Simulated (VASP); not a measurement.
# SiC62 (a cell with a defect): single point with r2SCAN

SiC62 (a cell with a defect):

```
C Si
1.0
     7.10761    0.00000    0.00000
     0.00000    7.10761    0.00000
     0.00000    0.00000    7.10761
C Si
62 1
Direct
  0.99994 0.99990 0.99952
  0.01138 0.01133 0.50078
  0.99699 0.50281 0.00256
  0.00363 0.49597 0.49962
  0.50286 0.99695 0.00256
  0.49602 0.00359 0.49962
  0.49951 0.49946 0.99927
  0.12483 0.12478 0.12441
  0.14537 0.14533 0.64272
  0.12173 0.62862 0.12155
  0.12447 0.62407 0.62506
  0.62867 0.12169 0.12156
  0.62412 0.12442 0.62507
  0.62437 0.62432 0.12526
  0.63274 0.63269 0.63626
  0.24951 0.24946 0.00318
  0.24988 0.74962 0.99787
  0.24567 0.75463 0.49941
  0.74967 0.24983 0.99787
  0.75468 0.24562 0.49941
  0.74997 0.74992 0.00086
  0.75261 0.75256 0.50179
  0.37553 0.37548 0.12352
  0.33300 0.33295 0.64936
  0.37633 0.87346 0.12209
  0.37479 0.87706 0.62554
  0.87350 0.37629 0.12209
  0.87711 0.37474 0.62553
  0.87556 0.87551 0.12545
  0.88123 0.88118 0.62510
  0.25075 0.00023 0.24779
  0.25365 0.00167 0.75585
  0.24490 0.50197 0.24389
  0.24242 0.49492 0.75692
  0.75243 0.99988 0.25109
  0.75093 0.00050 0.74946
  0.75121 0.49783 0.24801
  0.75240 0.50120 0.75264
  0.38279 0.11618 0.35710
  0.37845 0.11929 0.88446
  0.35950 0.63717 0.36334
  0.37476 0.62372 0.87502
  0.88107 0.12544 0.37715
  0.87566 0.12538 0.87464
  0.87491 0.62557 0.37407
  0.87575 0.62584 0.87641
  0.00027 0.25071 0.24779
  0.00172 0.25360 0.75584
  0.99993 0.75238 0.25109
  0.00055 0.75088 0.74946
  0.50201 0.24485 0.24389
  0.49497 0.24237 0.75692
  0.49787 0.75117 0.24801
  0.50125 0.75235 0.75264
  0.11623 0.38275 0.35710
  0.11933 0.37840 0.88446
  0.12549 0.88102 0.37715
  0.12543 0.87562 0.87464
  0.63722 0.35945 0.36334
  0.62377 0.37471 0.87503
  0.62562 0.87487 0.37407
  0.62589 0.87570 0.87641
  0.47796 0.47791 0.50585
```

```json
{"Program": "VASP 6.6.1", "Task": "single point", "Functional": "r2SCAN", "Potentials or basis": "VASP PAW PBE potentials, release 64 (C, Si)", "Cutoff": "580 eV", "k mesh": "1 × 1 × 1, shifted", "Occupations": "fermi-dirac, width 0.05 eV", "Spin": "no spin polarisation", "Dipole correction": "no", "Further INCAR settings": "LREAL = Auto; ALGO = Normal; EDIFF = 1e-06; NBANDS = 163; ISYM = -1"}
```

- Pressure: 11.5 GPa
- Largest force: 0.560 eV/Å
- Band gap on the k mesh: 1.16 eV

Forces on the atoms (eV/Å):
```
C    0.007  0.007  0.013
C   -0.020 -0.020 -0.109
C    0.024 -0.007 -0.009
C    0.008  0.009 -0.002
C   -0.007  0.024 -0.009
C    0.010  0.008 -0.003
C    0.004  0.005  0.012
C    0.006  0.006 -0.006
C   -0.072 -0.073  0.097
C    0.002 -0.038 -0.014
C   -0.029 -0.008 -0.003
C   -0.038  0.001 -0.014
C   -0.009 -0.028 -0.004
C   -0.010 -0.010 -0.015
C   -0.247 -0.246 -0.170
C    0.003  0.003  0.043
C   -0.005  0.009  0.009
C   -0.006  0.021 -0.045
C    0.010 -0.005  0.009
C    0.020 -0.006 -0.045
C    0.010  0.010 -0.004
C    0.010  0.009  0.002
C   -0.012 -0.012 -0.034
C    0.342  0.342 -0.284
C    0.029 -0.015 -0.019
C   -0.009  0.013 -0.014
C   -0.014  0.028 -0.019
C    0.013 -0.009 -0.013
C   -0.009 -0.009  0.006
C   -0.022 -0.022  0.038
C    0.051  0.030  0.034
C   -0.003  0.024  0.014
C   -0.071  0.039  0.019
C   -0.015 -0.047  0.048
C    0.009 -0.011 -0.012
C    0.013  0.010  0.005
C    0.010 -0.035 -0.009
C    0.018  0.064  0.019
C   -0.047  0.017 -0.033
C    0.052 -0.036 -0.026
C    0.213 -0.305  0.284
C   -0.008 -0.004  0.020
C    0.005  0.013  0.034
C   -0.006  0.007 -0.011
C   -0.012  0.007 -0.007
C   -0.013 -0.036  0.003
C    0.031  0.051  0.034
C    0.024 -0.003  0.014
C   -0.010  0.009 -0.012
C    0.010  0.012  0.005
C    0.038 -0.071  0.019
C   -0.047 -0.015  0.048
C   -0.035  0.010 -0.009
C    0.064  0.018  0.018
C    0.017 -0.048 -0.034
C   -0.036  0.052 -0.026
C    0.013  0.005  0.035
C    0.007 -0.007 -0.011
C   -0.304  0.212  0.283
C   -0.004 -0.008  0.019
C    0.006 -0.012 -0.008
C   -0.036 -0.013  0.004
Si   0.081  0.082 -0.153
```

Stress tensor (GPa, compression positive):
```
 6.03 -7.78 -2.19
-7.78  6.03 -2.19
-2.19 -2.19 22.31
```

Levels at points of the mesh, in eV from the valence-band top:
```csv
k point,band 122,band 123,band 124,band 125,band 126,band 127,band 128,band 129,band 130,band 131
"(0.25, 0.25, 0.25)",-2.32,-2.08,-1.39,-1.29,0.00,1.16,2.58,4.63,4.64,4.81
```

It took 16 min on 1 thread of Intel Xeon 8259CL, with other jobs on the host, peak memory 0.48 GiB.

Caveat: the PAW data sets were made with another functional, which shifts forces and pressure a little.
